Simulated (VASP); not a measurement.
Input of a VASP 6.6.1 run:

Contents of INCAR:

```
SYSTEM = K
  ALGO = Normal
  EDIFF = 1E-6
  ENCUT = 500
  GGA = PS
  GGA_COMPAT = .False.
  ISIF = 2
  ISMEAR = 0
  LASPH = .True.
  LCHARG = .False.
  LREAL = .False.
  LWAVE = .False.
  NBANDS = 30
  NELM = 120
  PREC = Accurate
  SIGMA = 0.1
```

The input KPOINTS:

```
k-points
0
Gamma
  4 4 2
  0 0 0
```

POSCAR

```
K
1.0
    3.7010000000     -5.5240000000      0.0000000000
    3.7010000000      5.5240000000      0.0000000000
    0.0000000000      0.0000000000      8.3670000000
K
5
Direct
    0.5000000000      0.0000000000      0.2500000000
    0.0000000000      0.5000000000      0.7500000000
    0.0000000000      0.5000000000      0.2500000000
    0.5000000000      0.0000000000      0.7500000000
    0.0000000000      0.0000000000      0.0000000000
```

Potentials or basis: VASP PAW PBE potentials, release 64 (K_sv).

Launch:

```bash
$ cat potpaw_PBE.64/K_sv/POTCAR > POTCAR
$ mpirun -np 1 vasp_std > vasp.out
```

**Question.** What does it give for the largest force?

**Answer.** 0.205 eV/Å.

**Question.** What does it give for the band gap on the k mesh?

**Answer.** Zero (an odd number of electrons rules out a gap without spin polarisation).

**Question.** What does it give for the pressure?

**Answer.** 1.2 GPa.

Stress tensor (GPa, compression positive):
```
2.21 0.00 0.00
0.00 0.73 0.00
0.00 0.00 0.59
```

Caveat: the k points lie up to 0.38 Å⁻¹ apart, too coarse for converged energies and pressures of a metal; the PAW data sets were made with another functional, which shifts forces and pressure a little.

Time and hardware: the PBEsol single point behind this (5 atoms in its input) needed 2.6 min (wall time) on one MPI rank of Intel Xeon (Emerald Rapids). The host was shared with other jobs, which can slow a run.
